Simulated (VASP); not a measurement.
Write the native input for VASP 6.6.1 that does the following.

| Item | Value |
| --- | --- |
| Task | electric field gradients |
| Functional | r2SCAN |
| Potentials or basis | VASP PAW PBE potentials, release 64 (Re) |
| Cutoff | 580 eV |
| k mesh | 12 × 12 × 12 |
| Occupations | fermi-dirac, width 0.08 eV |
| Spin | no spin polarisation |
| Dipole correction | no |
| Further INCAR settings | ALGO = Normal; EDIFF = 1e-08; NBANDS = 10 |

The system is Re.

```xyz
1
Lattice="2.5803 0.0000 0.0000 0.0000 2.5803 0.0000 0.0000 0.0000 2.5803" Properties=species:S:1:pos:R:3 pbc="T T T"
Re    0.0000    0.0000    0.0000
```

This isn't the form of Re at room conditions, which is hcp.

The input as run:

POSCAR

```
Re
1.0
    2.5803325610      0.0000000000      0.0000000000
    0.0000000000      2.5803325610      0.0000000000
    0.0000000000      0.0000000000      2.5803325610
Re
1
Direct
    0.0000000000      0.0000000000      0.0000000000
```

INCAR.step1

```
SYSTEM = Re
PREC = Accurate
ENCUT = 580
ISMEAR = -1
SIGMA = 0.08
LREAL = .FALSE.
LASPH = .TRUE.
NELM = 120
NBANDS = 10
GGA = PE
ALGO = Normal
EDIFF = 1E-5
LWAVE = .TRUE.
LCHARG = .FALSE.
GGA_COMPAT = .FALSE.
```

INCAR.step2

```
SYSTEM = Re
PREC = Accurate
ENCUT = 580
EDIFF = 1E-8
ISMEAR = -1
SIGMA = 0.08
LREAL = .FALSE.
LASPH = .TRUE.
NELM = 120
ALGO = Normal
ISIF = 2
LWAVE = .FALSE.
LCHARG = .FALSE.
METAGGA = R2SCAN
LMIXTAU = .TRUE.
LEFG = .TRUE.
NBANDS = 10
ISTART = 1
GGA_COMPAT = .FALSE.
```

KPOINTS

```
regular mesh
0
G
  12 12 12
  0 0 0
```

Potentials or basis: VASP PAW PBE potentials, release 64 (Re).

The run is started by

```sh
$ cat potpaw_PBE.64/Re/POTCAR > POTCAR
$ cp INCAR.step1 INCAR
$ mpirun -np 1 vasp_std > vasp.out
$ cp INCAR.step2 INCAR
$ mpirun -np 1 vasp_std > vasp.out
```

Results of the run:

| Property | Result |
| --- | --- |
| Pressure | -5.7 GPa |
| Band gap on the k mesh | zero (an odd number of electrons rules out a gap without spin polarisation) |
| Largest electric field gradient by atom | under 0.05 V/Å² on every atom |

Caveat: the cell stands under tension; the PAW data sets were made with another functional, which shifts forces and pressure a little; spin-orbit coupling is left out, which moves the levels of the heavy elements.

Run time: 46 s on 1 thread of Intel Xeon 8481C (shared host), peak memory 0.14 GiB.
